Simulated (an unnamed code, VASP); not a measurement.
Al6H: VASP beside the unnamed code

The input INCAR:

```
ALGO = Normal ; DIPOL = 0.5 0.5 0.304
EDIFF = 1E-6 ; ENCUT = 520
GGA = PE ; IDIPOL = 3
ISIF = 2 ; ISMEAR = 0
LASPH = True ; LCHARG = False
LDIPOL = True ; LREAL = False
LWAVE = False ; NBANDS = 32
NELM = 100 ; PREC = Accurate
SIGMA = 0.1
```

The input KPOINTS:

```
k-points
0
Gamma
  6 6 1
```

Contents of POSCAR:

```
Al6H
1.0
    5.7143028096      0.0000000000      0.0000000000
   -2.8571514048      4.9487313980      0.0000000000
    0.0000000000      0.0000000000     22.6016424636
Al H
12 2
Direct
    0.3333333333      0.1666666667      0.1769782885
    0.3333333333      0.6666666667      0.1769782885
    0.8333333333      0.1666666667      0.1769782885
    0.8333333333      0.6666666667      0.1769782885
    0.1666666667      0.3333333333      0.2787817904
    0.1666666667      0.8333333333      0.2787817904
    0.6666666667      0.3333333333      0.2787817904
    0.6666666667      0.8333333333      0.2787817904
    0.0000000000      0.0000000000      0.3805759903
    0.0000000000      0.5000000000      0.3805759903
    0.5000000000      0.0000000000      0.3805759903
    0.5000000000      0.5000000000      0.3805759903
    0.1370922758      0.2741845515      0.4571191001
    0.3629077242      0.7258154485      0.4571191001
```

Input for the unnamed code:

```yaml
crystal:
  lattice:
    - [5.7143028096, 0.0, 0.0]
    - [-2.8571514048, 4.948731398, 0.0]
    - [0.0, 0.0, 22.6016424636]
  atoms:
    - { symbol: Al, position: [0.3333333333, 0.1666666667, 0.1769782885] }
    - { symbol: Al, position: [0.3333333333, 0.6666666667, 0.1769782885] }
    - { symbol: Al, position: [0.8333333333, 0.1666666667, 0.1769782885] }
    - { symbol: Al, position: [0.8333333333, 0.6666666667, 0.1769782885] }
    - { symbol: Al, position: [0.1666666667, 0.3333333333, 0.2787817904] }
    - { symbol: Al, position: [0.1666666667, 0.8333333333, 0.2787817904] }
    - { symbol: Al, position: [0.6666666667, 0.3333333333, 0.2787817904] }
    - { symbol: Al, position: [0.6666666667, 0.8333333333, 0.2787817904] }
    - { symbol: Al, position: [0.0, 0.0, 0.3805759903] }
    - { symbol: Al, position: [0.0, 0.5, 0.3805759903] }
    - { symbol: Al, position: [0.5, 0.0, 0.3805759903] }
    - { symbol: Al, position: [0.5, 0.5, 0.3805759903] }
    - { symbol: H, position: [0.1370922758, 0.2741845515, 0.4571191001] }
    - { symbol: H, position: [0.3629077242, 0.7258154485, 0.4571191001] }
basis:
  ecutwfc: 420
kpoints:
  mp_grid: { grid: [6, 6, 1] }
hamiltonian:
  xc: pbe
scf:
  occupations: { method: gaussian, width: 0.1 }
output:
  forces: true
  eigenvalues: true
efield:
  axis: 3
  dipole_correction: true
  ramp_width: 0.04
```

Alike in both runs: task single point; functional PBE; k mesh 6 × 6 × 1; occupations gaussian, width 0.1 eV; no spin polarisation.

```csv
,VASP,unnamed code
version,VASP 6.6.1,unnamed code
potentials or method,"VASP PAW PBE potentials, release 64 (Al, H)","scalar-relativistic, plane waves, PAW"
plane-wave cutoff (eV),520,420
valence electrons in the cell,38,38
```

|  | VASP | unnamed code | unnamed code less VASP |
| --- | --- | --- | --- |
| gap on the k mesh at the Fermi level (eV) | none | none | - |
| rms of the force components (eV/Å) | 0.401 | 0.401 | +0.0002 |

Atom by atom the forces differ by 0.001 eV/Å (rms over components). A gap of «none» marks a metal or a gap that the smearing closes. With one functional, cell and mesh, what is left measures potentials, basis and numerics.

Run times:

|  | VASP | unnamed code |
| --- | --- | --- |
| wall time | not given | 5.2 s |
| run on | 1 core | 4 threads |
| processor | AMD EPYC 9R45 (Zen 5) | Arm Neoverse V2 |
| launch command | `mpirun -np 1 vasp_std > vasp.out` | `dft run input.yaml --threads 4 --pin off --max-ram 12288MiB --backend cpu --events-out ev --progress --plain --runs-dir out` |

Each time is that of a single run on a host shared with other jobs, which can slow it. A time includes anything else that the run computed. The unnamed code was a development build. These times show the scale of the cost.
